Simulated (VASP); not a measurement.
Wanted: the native input for a VASP 6.6.1 run.

```
Task                   : relaxation of the atoms
Functional             : PBEsol
Potentials or basis    : VASP PAW PBE potentials, release 64 (Hg, S)
Cutoff                 : 450 eV
k mesh                 : 6 × 6 × 2
Occupations            : gaussian, width 0.01 eV
Spin                   : no spin polarisation
Dipole correction      : no
Further INCAR settings : ALGO = Normal; EDIFF = 1e-07; IBRION = 2; EDIFFG = -0.002; NSW = 100
```

The structure of HgS lies in POSCAR:

```
HgS
1.0
    4.0969855657      0.0000000000      0.0000000000
   -2.0484927829      3.5480935789      0.0000000000
    0.0000000000      0.0000000000      9.3128308499
Hg S
3 3
Direct
    0.7101156876      0.0000000000      0.6666666667
    0.0000000000      0.7101156876      0.3333333333
    0.2898843124      0.2898843124      0.0000000000
    0.4998138734      0.0000000000      0.1666666667
    0.0000000000      0.4998138734      0.8333333333
    0.5001861266      0.5001861266      0.5000000000
```

These files were run (other wordings do the same):

INCAR

```
SYSTEM = HgS
ALGO     = Normal         ! electronic algorithm
EDIFF    = 1E-7           ! SCF threshold, eV
EDIFFG   = -0.002         ! ionic threshold
ENCUT    = 450            ! plane-wave cutoff, eV
GGA      = PS             ! functional
GGA_COMPAT= .FALSE.      
IBRION   = 2              ! ionic algorithm
ISIF     = 2              ! what is computed and relaxed
ISMEAR   = 0              ! smearing method
LASPH    = .TRUE.         ! aspherical terms in the spheres
LCHARG   = .FALSE.        ! write CHGCAR
LREAL    = .FALSE.        ! projectors in reciprocal space
LWAVE    = .FALSE.        ! write WAVECAR
NELM     = 120            ! most SCF steps
NELMIN   = 4            
NSW      = 100            ! ionic steps
PREC     = Accurate       ! precision mode
SIGMA    = 0.01           ! smearing width, eV
```

KPOINTS

```
k-points
0
G
  6 6 2
  0 0 0
```

Potentials or basis: VASP PAW PBE potentials, release 64 (Hg, S).

Run with:

```console
$ cat potpaw_PBE.64/Hg/POTCAR potpaw_PBE.64/S/POTCAR > POTCAR
$ mpirun -np 1 vasp_std > vasp.out
```

It gave:

```json
{
 "Energy gained by relaxing": "5.5 meV/atom",
 "Ionic steps": "11",
 "Pressure after relaxing": "1.0 GPa",
 "Band gap on the k mesh": "1.09 eV, indirect (least direct gap 1.10 eV)"
}
```

Caveat: the PAW data sets were made with another functional, which shifts forces and pressure a little; spin-orbit coupling is left out, which moves the levels of the heavy elements.

It took 5 min on 1 thread of Intel(R) Xeon(R) Platinum 8259CL CPU @ 2.50GHz (Skylake/Cascade Lake), on a shared host, peak memory 0.23 GiB.
